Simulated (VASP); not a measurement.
# InSe in VASP: single point with PBEsol

Aim: the single point of InSe with PBEsol.

Program: VASP 6.6.1. These are calculated values, not measurements. Logs are shortened: lines on timing, memory, paths and dates and some standing lists are left out, and cuts for length are marked.

## (1) The cell of the first run

The cell holds a slab with vacuum, 4 atoms: a = 4.055 Å, b = 4.055 Å, c = 30.980 Å, α = 90.00°, β = 90.00°, γ = 120.00°.

## (2) Single point, PBEsol

INCAR

```
SYSTEM = InSe
PREC = Accurate ; ENCUT = 400
EDIFF = 1E-6 ; ISMEAR = 0
SIGMA = 0.04 ; LREAL = .FALSE.
LASPH = .TRUE. ; NELM = 120
ALGO = Normal ; ISIF = 2
LWAVE = .FALSE. ; LCHARG = .FALSE.
LDIPOL = .TRUE. ; IDIPOL = 3
DIPOL = 0.5 0.5 0.339 ; GGA = PS
NBANDS = 27 ; GGA_COMPAT = .FALSE.
NELMDL = -8
```

KPOINTS

```
regular mesh
0
G
  12 12 1
  0 0 0
```

POSCAR

```
InSe
1.0
    4.0546559934      0.0000000000      0.0000000000
   -2.0273279967      3.5114350939      0.0000000000
    0.0000000000      0.0000000000     30.9800000000
Se In
2 2
Direct
    0.6666666667      0.3333333333      0.2536526072
    0.6666666667      0.3333333333      0.4242236098
    0.3333333333      0.6666666667      0.2939998722
    0.3333333333      0.6666666667      0.3837020071
```

Potentials or basis: VASP PAW PBE potentials, release 64 (Se, In_d).

On the command line:

```
$ cat potpaw_PBE.64/Se/POTCAR potpaw_PBE.64/In_d/POTCAR > POTCAR
$ mpirun -np 1 vasp_std > vasp.out
```

OUTCAR:

```text
SYSTEM = InSe
   PREC = Accurate
   ENCUT = 400
   EDIFF = 1E-6
   ISMEAR = 0
   LREAL = .FALSE.
   LASPH = .TRUE.
   NELM = 120
   ISIF = 2
   GGA = PS
   NELMDL = -8

 ion  position               nearest neighbor table
   1  0.667  0.333  0.254-   3 2.65   3 2.65   3 2.65
   2  0.667  0.333  0.424-   4 2.66   4 2.66   4 2.66
   3  0.333  0.667  0.294-   1 2.65   1 2.65   1 2.65   4 2.78
   4  0.333  0.667  0.384-   2 2.66   2 2.66   2 2.66   3 2.78

  LATTYP: Found a hexagonal cell.
 ALAT       =     4.0546559934
 C/A-ratio  =     7.6405988697

  Lattice vectors:

 A1 = (   4.0546559934,   0.0000000000,   0.0000000000)
 A2 = (  -2.0273279967,   3.5114350939,   0.0000000000)
 A3 = (   0.0000000000,   0.0000000000,  30.9800000000)

Analysis of symmetry for initial positions (statically):
=====================================================================
 Subroutine PRICEL returns:
 Original cell was already a primitive cell.

 Routine SETGRP: Setting up the symmetry group for a
 hexagonal supercell.

 Subroutine GETGRP returns: Found  6 space group operations
 (whereof  6 operations were pure point group operations)
 out of a pool of 24 trial point group operations.

The static configuration has the point symmetry C_3v.

Analysis of symmetry for dynamics (positions and initial velocities):
=====================================================================
 Subroutine PRICEL returns:
 Original cell was already a primitive cell.

 Routine SETGRP: Setting up the symmetry group for a
 hexagonal supercell.

 Subroutine GETGRP returns: Found  6 space group operations
 (whereof  6 operations were pure point group operations)
 out of a pool of 24 trial point group operations.

The dynamic configuration has the point symmetry C_3v.

 Subroutine INISYM returns: Found  6 space group operations
 (whereof  6 operations are pure point group operations),
 and found     1 'primitive' translations

----------------------------------------------------------------------------------------

                                     Primitive cell

  volume of cell :     441.0827

  direct lattice vectors                    reciprocal lattice vectors
     4.054655993  0.000000000  0.000000000     0.246630047  0.142391924  0.000000000
    -2.027327997  3.511435094  0.000000000     0.000000000  0.284783849  0.000000000
     0.000000000  0.000000000 30.980000000     0.000000000  0.000000000  0.032278890

  length of vectors
     4.054655993  4.054655993 30.980000000     0.284783849  0.284783849  0.032278890

  position of ions in fractional coordinates (direct lattice)
     0.666666667  0.333333333  0.253652607
     0.666666667  0.333333333  0.424223610
     0.333333333  0.666666667  0.293999872
     0.333333333  0.666666667  0.383702007

  ion indices of the primitive-cell ions
   primitive index   ion index
                 1           1
                 2           2
                 3           3
                 4           4

----------------------------------------------------------------------------------------

 KPOINTS: regular mesh

Automatic generation of k-mesh.
 Grid dimensions read from file:
 generate k-points for:   12   12    1

 Generating k-lattice:

  Cartesian coordinates                     Fractional coordinates (reciprocal lattice)
     0.020552504  0.011865994  0.000000000     0.083333333  0.000000000  0.000000000
     0.000000000  0.023731987  0.000000000     0.000000000  0.083333333  0.000000000
     0.000000000  0.000000000  0.032278890     0.000000000  0.000000000  1.000000000

  Length of vectors
     0.023731987  0.023731987  0.032278890

  Shift w.r.t. Gamma in fractional coordinates (k-lattice)
     0.000000000  0.000000000  0.000000000

 Subroutine IBZKPT returns following result:
 ===========================================

 Found     19 irreducible k-points:

 Following reciprocal coordinates:
            Coordinates               Weight
  0.000000  0.000000  0.000000      1.000000
  0.083333  0.000000  0.000000      6.000000
  0.166667  0.000000  0.000000      6.000000
  0.250000 -0.000000  0.000000      6.000000
  0.333333 -0.000000  0.000000      6.000000
  0.416667 -0.000000  0.000000      6.000000
[... 11 lines left out ...]
  0.333333  0.250000  0.000000     12.000000
  0.333333  0.333333  0.000000      2.000000
   k-points           NKPTS =     19   k-points in BZ     NKDIM =     19   number of bands    NBANDS=     27
   number of dos      NEDOS =    301   number of ions     NIONS =      4
   total plane-waves  NPLWV = 164640
   dimension x,y,z NGX =    28 NGY =   28 NGZ =  210
   dimension x,y,z NGXF=    56 NGYF=   56 NGZF=  420
   ions per type =               2   2
   NGX,Y,Z   is equivalent  to a cutoff of  11.48, 11.48, 11.27 a.u.
   NGXF,Y,Z  is equivalent  to a cutoff of  22.96, 22.96, 22.54 a.u.
 SYSTEM =  InSe
   PREC   = accura    normal or accurate (medium, high low for compatibility)
   ISTART =      0    job   : 0-new  1-cont  2-samecut
   ICHARG =      2    charge: 1-file 2-atom 10-const
   ISPIN  =      1    spin polarized calculation?
   LNONCOLLINEAR =      F non collinear calculations
   LSORBIT =      F    spin-orbit coupling
   LASPH  =      T    aspherical Exc in radial PAW
   ENCUT  =  400.0 eV  29.40 Ry    5.42 a.u.   6.61  6.61 50.52*2*pi/ulx,y,z
   NELM   =    120;   NELMIN=  2; NELMDL= -8     # of ELM steps
   EDIFF  = 0.1E-05   stopping-criterion for ELM
   LREAL  =      F    real-space projection
   EDIFFG = 0.1E-04   stopping-criterion for IOM
   NSW    =      0    number of steps for IOM
   IBRION =     -1    ionic relax: 0-MD 1-quasi-New 2-CG
   NFREE  =      0    steps in history (QN), initial steepest desc. (CG)
   ISIF   =      2    stress and relaxation
   ISYM   =      2    0-nonsym 1-usesym 2-fastsym
   POTIM  = 0.5000    time-step for ionic-motion
   TEBEG  =    0.0;   TEEND  =   0.0 temperature during run
   PSTRESS=    0.0 pullay stress
   NELECT =      38.0000    total number of electrons
   NUPDOWN=      -1.0000    fix difference up-down
   EMIN   =  10.00;   EMAX   =-10.00  energy-range for DOS
   EFERMI =   0.00;   METHOD = LEGACY
   ISMEAR =     0;   SIGMA  =   0.04  broadening in eV -4-tet -1-fermi 0-gaus
   EFERMI_NEDOS =   21; number of points for ismear=-14 and -15
   IALGO  =     38    algorithm
   IMIX   =      4    mixing-type and parameters
     AMIX     =   0.40;   BMIX     =  1.00
     AMIX_MAG =   1.60;   BMIX_MAG =  1.00
  volume/ion in A,a.u.               =     110.27       744.14
  Fermi-wavevector in a.u.,A,eV,Ry     =   0.723041  1.366349  7.112958  0.522788
  Thomas-Fermi vector in A             =   1.813156
   LORBIT       =      0    0 simple, 1 ext, 2 COOP (PROOUT), +10 PAW based schemes
   GGA     = PS    functional components
   LHFCALC =     F    Hartree Fock is set to
   AEXX    =    0.0000 exact exchange contribution
   IVDW    =     0    specifies the selected vdW correction
   LEPSILON=     F    determine dielectric tensor
   LRPA    =     F    only Hartree local field effects (RPA)
 non-spin polarized calculation
 Gauss-broadening in eV      SIGMA  =   0.04
  energy-cutoff  :      400.00
  volume of cell :      441.08
 maximum number of plane-waves:      8117
 NGX is ok and might be reduce to    28
   NGX = 13   NGY = 13   NGZ =101

 dipolmoment           0.000000      0.000000     -0.000000 electrons x Angstroem

 number of electron      37.9999992 magnetization

 dipolmoment           0.000000      0.000000      0.000899 electrons x Angstroem

 Free energy of the ion-electron system (eV)
  ---------------------------------------------------
  ext. energy  EPLUGINS =         0.00000000
  ---------------------------------------------------
  free energy    TOTEN  =       -15.54595741 eV

  energy without entropy =      -15.54595741  energy(sigma->0) =      -15.54595741

 E-fermi :  -3.2595     XC(G=0):  -2.7336

 val. band max:       -3.4752920781   @ k =   0.0833   0.0833   0.0000
 cond. band min:      -2.0971828188   @ k =   0.0000   0.0000   0.0000
 fundamental gap:      1.3781092592
 Fermi energy:        -3.2594974152

 k-point     1 :       0.0000    0.0000    0.0000
  band No.  band energies     occupation
      1     -17.5386      2.00000
      2     -17.3389      2.00000
      3     -17.3389      2.00000
      4     -17.2502      2.00000
      5     -17.2502      2.00000
      6     -17.2406      2.00000
[... 19 lines left out ...]
     26       2.5568      0.00000
     27       2.6160      0.00000

 k-point     2 :       0.0833    0.0000    0.0000
  band No.  band energies     occupation
      1     -17.5384      2.00000
      2     -17.3635      2.00000
      3     -17.3379      2.00000
      4     -17.2803      2.00000
      5     -17.2458      2.00000
      6     -17.2441      2.00000
[... 19 lines left out ...]
     26       2.4074      0.00000
     27       2.6412      0.00000

 k-point     3 :       0.1667    0.0000    0.0000
  band No.  band energies     occupation
      1     -17.5416      2.00000
      2     -17.4182      2.00000
      3     -17.3509      2.00000
      4     -17.3361      2.00000
      5     -17.2496      2.00000
      6     -17.2337      2.00000
[... 19 lines left out ...]
     26       2.4926      0.00000
     27       2.8784      0.00000

 k-point     4 :       0.2500   -0.0000    0.0000
  band No.  band energies     occupation
      1     -17.5623      2.00000
      2     -17.4618      2.00000
      3     -17.4266      2.00000
      4     -17.3353      2.00000
      5     -17.2566      2.00000
      6     -17.2169      2.00000
[... 19 lines left out ...]
     26       2.7373      0.00000
     27       3.2724      0.00000
[... 366 lines left out ...]
      4     -17.3507      2.00000
      5     -17.2522      2.00000
      6     -17.2005      2.00000
[... 19 lines left out ...]
     26       3.7996      0.00000
     27       4.0635      0.00000

 k-point    18 :       0.3333    0.2500    0.0000
  band No.  band energies     occupation
      1     -17.6462      2.00000
      2     -17.5477      2.00000
      3     -17.4752      2.00000
      4     -17.3551      2.00000
      5     -17.2488      2.00000
      6     -17.2004      2.00000
[... 19 lines left out ...]
     26       4.1029      0.00000
     27       4.2915      0.00000

 k-point    19 :       0.3333    0.3333    0.0000
  band No.  band energies     occupation
      1     -17.6488      2.00000
      2     -17.5520      2.00000
      3     -17.4749      2.00000
      4     -17.3582      2.00000
      5     -17.2438      2.00000
      6     -17.2045      2.00000
[... 19 lines left out ...]
     26       3.9533      0.00000
     27       4.4547      0.00000

------------------------ aborting loop because EDIFF is reached ----------------------------------------

 vacuum level on the upper side and lower side of the slab       (xc-potential included)         0.001        -0.011

  FORCE on cell =-STRESS in cart. coord.  units (eV):
  Direction    XX          YY          ZZ          XY          YZ          ZX
  --------------------------------------------------------------------------------------
  -------------------------------------------------------------------------------------
  Total       -0.8703142     -0.8703142     -0.0691169     -0.0000000      0.0000000     -0.0000000
  in kB       -3.1613063     -3.1613063     -0.2510583     -0.0000000      0.0000000     -0.0000000
  external PRESSURE =      -2.1912236 kB  Pullay stress =       0.0000000 kB

 VOLUME and BASIS-vectors are now :
 -----------------------------------------------------------------------------
  energy-cutoff  :      400.00
  volume of cell :      441.08
      direct lattice vectors                 reciprocal lattice vectors
     4.054655993  0.000000000  0.000000000     0.246630047  0.142391924  0.000000000
    -2.027327997  3.511435094  0.000000000     0.000000000  0.284783849  0.000000000
     0.000000000  0.000000000 30.980000000     0.000000000  0.000000000  0.032278890

 POSITION                                       TOTAL-FORCE (eV/Angst)
 -----------------------------------------------------------------------------------
      2.02733      1.17048      7.85816        -0.000000     -0.000000     -0.021699
      2.02733      1.17048     13.14245        -0.000000     -0.000000     -0.012995
     -0.00000      2.34096      9.10812        -0.000000      0.000000      0.033156
     -0.00000      2.34096     11.88709         0.000000     -0.000000      0.001539
 -----------------------------------------------------------------------------------
    total drift:                               -0.000000      0.000000      0.000275

  FREE ENERGIE OF THE ION-ELECTRON SYSTEM (eV)
  ---------------------------------------------------
  free  energy   TOTEN  =       -15.5459574103 eV

  energy  without entropy=      -15.5459574103  energy(sigma->0) =      -15.54595741

 vacuum level on the upper side and lower side of the slab         2.448         2.437
```

It took 8.9 min on 1 thread of Intel Xeon (Emerald Rapids), shared host; peak memory 0.47 GiB.

Results:

```
Free energy            : -15.5460 eV
Largest force          : 0.033 eV/Å
Band gap on the k mesh : 1.38 eV (least direct gap 1.46 eV)
```

Forces on the atoms (eV/Å):
```
Se   0.000  0.000 -0.022
Se   0.000  0.000 -0.013
In   0.000  0.000  0.033
In   0.000  0.000  0.002
```

Caveat: the PAW data sets were made with another functional, which shifts forces and pressure a little; spin-orbit coupling is left out, which moves the levels of the heavy elements.
